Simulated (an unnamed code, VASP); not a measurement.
# One calculation of CrO2, two programs

```
CELL_PARAMETERS angstrom
4.42100 -0.02210 0.00000
-0.02210 4.42100 0.00000
0.00000 0.00000 2.91700
ATOMIC_POSITIONS crystal
Cr 0.50000 0.50000 0.50000
Cr 0.00000 0.00000 0.00000
O 0.80100 0.19900 0.50000
O 0.69900 0.69900 0.00000
O 0.19900 0.80100 0.50000
O 0.30100 0.30100 0.00000
```

Alike in both runs: task single point; functional PBE; k mesh 5 × 5 × 8; occupations fermi-dirac, width 0.05 eV; collinear spin.

|  | VASP | unnamed code |
| --- | --- | --- |
| version | VASP 6.6.1 | unnamed code |
| potentials or method | VASP PAW PBE potentials, release 64 (Cr_pv, O) | unnamed-code PAW |
| plane-wave cutoff (eV) | 520 | 420 |
| valence electrons in the cell | 48 | 52 |

The unnamed code gave:

| Item | Value |
| --- | --- |
| gap on the k mesh at the Fermi level (eV) | none |
| pressure (GPa) | 2.4 |
| traceless stress, the component that is largest in VASP (GPa) | 2.30 |
| rms of the force components (eV/Å) | 0.131 |
| net moment per atom (μB) | 0.67 |
| size of the moment on the site where the two differ most (μB) | 1.71 |

Problem. What did VASP give for the same quantities?

Solution. gap on the k mesh at the Fermi level (eV): none; pressure (GPa): 3.1; traceless stress, the component that is largest in VASP (GPa): 2.32; rms of the force components (eV/Å): 0.123; net moment per atom (μB): 0.67; size of the moment on the site where the two differ most (μB): 2.08.

Site moments also hang on the region over which each program counts them. Atom by atom the forces differ by 0.007 eV/Å (rms over components). A gap of «none» marks a metal or a gap that the smearing closes. VASP's potentials hold 48 valence electrons a cell and the unnamed code's 52, so a difference there can come from the potentials and not from the codes.

Cost of the runs:

- unnamed code: 14 s of wall time on 2 threads of an Arm Neoverse V1, started by `dft run input.yaml --threads 2 --pin off --max-ram 5632MiB --backend cpu --events-out ev --progress --plain --runs-dir out`.

Each run was timed once on a host shared with other jobs, which can slow it. A time includes anything else that the run computed. The unnamed code was a development build. These times show the scale of the cost.
